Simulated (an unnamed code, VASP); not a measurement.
## GaAs: VASP beside the unnamed code

```
CELL_PARAMETERS angstrom
0.01563 2.84238 2.82086
2.84238 0.01563 2.82086
2.85801 2.85801 0.00000
ATOMIC_POSITIONS crystal
Ga 0.00076 0.00076 0.99924
As 0.24924 0.24924 0.25076
```

Change from the starting cell: strained cell.

Alike in both runs: functional PBEsol; k mesh 10 × 10 × 10; occupations gaussian, width 0.02 eV; no spin polarisation.

The unnamed code relaxed the structure, and its values are those at the end. VASP's run is a single point on that final structure, the one shown.

|  | VASP | unnamed code |
| --- | --- | --- |
| version | VASP 6.6.1 | unnamed code |
| potentials or method | VASP PAW PBE potentials, release 64 (Ga_d, As) | scalar-relativistic, plane waves, PAW |
| plane-wave cutoff (eV) | 500 | 420 |
| valence electrons in the cell | 18 | 28 |

The unnamed code gave:

* gap on the k mesh at the Fermi level (eV): 0.35
* least direct gap on the mesh (eV): 0.35
* pressure (GPa): -0.4

Task: What did VASP give for the same quantities?

Result: gap on the k mesh at the Fermi level (eV): 0.36; least direct gap on the mesh (eV): 0.36; pressure (GPa): -0.3.

VASP's potentials were made for PBE, not for PBEsol, and the unnamed code warns of the same on its side. VASP's potentials hold 18 valence electrons a cell and the unnamed code's 28, so a difference there can come from the potentials and not from the codes. The unnamed code's warnings: stress scf threshold loose.

Time and hardware:

|  | VASP | unnamed code |
| --- | --- | --- |
| wall time | not given | 49 s |
| run on | 1 core | 3 threads |
| processor | Intel Xeon 8259CL | Intel Xeon at 2.6 GHz (Ice Lake) |
| launch command | `mpirun -np 1 vasp_std > vasp.out` | `dft run input.yaml --threads 3 --pin off --max-ram 6144MiB --backend cpu --events-out ev --progress --plain --runs-dir out` |

Each time is that of a single run on a host shared with other jobs, which can slow it. The unnamed code's time covers its whole relaxation, of 3 steps. The unnamed code was a development build. These times show the scale of the cost.
